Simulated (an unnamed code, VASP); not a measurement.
## One calculation of Zn3Sb, two programs

INCAR

```
SYSTEM = Zn3Sb
  ALGO = Normal
  EDIFF = 1E-6
  ENCUT = 500
  GGA = PE
  GGA_COMPAT = .False.
  ISIF = 2
  ISMEAR = 1
  LASPH = .True.
  LCHARG = .False.
  LREAL = .False.
  LWAVE = .False.
  NBANDS = 28
  NELM = 120
  PREC = Accurate
  SIGMA = 0.1
```

KPOINTS

```
k-points
0
Gamma
  8 8 8
  0 0 0
```

POSCAR

```
Zn3Sb
1.0
   -2.0724910000      2.0724910000      4.2706060000
    2.0724910000     -2.0724910000      4.2706060000
    2.0724910000      2.0724910000     -4.2706060000
Zn Sb
3 1
Direct
    0.7500000000      0.2500000000      0.5000000000
    0.2500000000      0.7500000000      0.5000000000
    0.5000000000      0.5000000000      0.0000000000
    0.0000000000      0.0000000000      0.0000000000
```

Input for the unnamed code:

```yaml
crystal:
  lattice:
    - [-2.072491, 2.072491, 4.270606]
    - [2.072491, -2.072491, 4.270606]
    - [2.072491, 2.072491, -4.270606]
  atoms:
    - { symbol: Zn, position: [0.75, 0.25, 0.5] }
    - { symbol: Zn, position: [0.25, 0.75, 0.5] }
    - { symbol: Zn, position: [0.5, 0.5, 0.0] }
    - { symbol: Sb, position: [0.0, 0.0, 0.0] }
basis:
  ecutwfc: 450.0
kpoints:
  mp_grid:
    grid: [8, 8, 8]
hamiltonian:
  xc: pbe
scf:
  occupations:
    method: methfessel_paxton
output:
  forces: true
  stress: true
```

Alike in both runs: task single point; functional PBE; k mesh 8 × 8 × 8; no spin polarisation.

```csv
,VASP,unnamed code
version,VASP 6.6.1,unnamed code
potentials or method,"VASP PAW PBE potentials, release 64 (Zn, Sb), cutoff 500 eV","plane waves, PAW"
occupations,"methfessel-paxton of order 1, width 0.1 eV",methfessel-paxton of order 1
valence electrons in the cell,41,51
```

|  | VASP | unnamed code | unnamed code less VASP |
| --- | --- | --- | --- |
| pressure (GPa) | 2.9 | 2.7 | -0.19 |
| traceless stress, the component that is largest in VASP (GPa) | 0.79 | 0.79 | 0.000 |

VASP's potentials hold 41 valence electrons a cell and the unnamed code's 51, so a difference there can come from the potentials and not from the codes.

Neither program's run includes spin-orbit coupling.
